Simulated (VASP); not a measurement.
Al6N: single point with PBE

Al6N:

```
CELL_PARAMETERS angstrom
-3.65069 3.65069 3.10860
3.65069 -3.65069 3.10860
3.65069 3.65069 -3.10860
ATOMIC_POSITIONS crystal
Al 0.50000 0.50000 0.50000
Al 0.00000 0.00000 0.50000
Al 0.50000 0.00000 0.00000
Al 0.00000 0.50000 0.00000
Al 0.29162 0.29162 0.00000
Al 0.70838 0.70838 0.00000
N 0.00000 0.00000 0.00000
```

The cell was generated, and may not be a known phase.

```yaml
Program: VASP 6.6.1
Task: single point
Functional: PBE
Potentials_or_basis: VASP PAW PBE potentials, release 64 (Al, N)
Cutoff: 600 eV
k_mesh: 4 × 4 × 4
Occupations: gaussian, width 0.2 eV
Spin: no spin polarisation
Dipole_correction: no
Further_INCAR_settings: ALGO = Normal; EDIFF = 1e-06; NBANDS = 20
```

The pressure is 0.2 GPa. The largest force is 0.008 eV/Å. The band gap on the k mesh is zero (an odd number of electrons rules out a gap without spin polarisation).

Forces on the atoms (eV/Å):
```
Al   0.000  0.000  0.000
Al   0.000  0.000  0.000
Al   0.000  0.000  0.000
Al   0.000  0.000  0.000
Al   0.000  0.000 -0.008
Al   0.000  0.000  0.008
N    0.000  0.000  0.000
```

Stress tensor (GPa, compression positive):
```
 0.50  0.00  0.00
 0.00  0.50  0.00
 0.00  0.00 -0.33
```

Levels at points of the mesh, in eV from the Fermi level:
```tsv
k point	band 8	band 9	band 10	band 11	band 12	band 13	band 14	band 15	band 16	band 17
(0.00, 0.00, 0.00)	-3.11	-2.15	-1.96	-1.96	-0.26	0.39	1.48	1.48	3.10	3.32
(0.50, 0.00, 0.00)	-2.45	-1.28	-0.83	0.24	0.26	0.53	1.32	1.41	2.06	2.83
(0.50, 0.50, 0.00)	-2.00	-1.86	-1.52	-0.18	-0.05	0.30	0.82	1.92	2.19	2.38
(0.50, 0.50, 0.50)	-1.46	-1.46	-1.14	-0.62	-0.56	-0.56	0.28	2.79	2.94	3.17
```

Run time: 54 s on 1 thread of Intel(R) Xeon(R) Processor (Emerald Rapids), with other jobs on the host, peak memory 0.33 GiB.
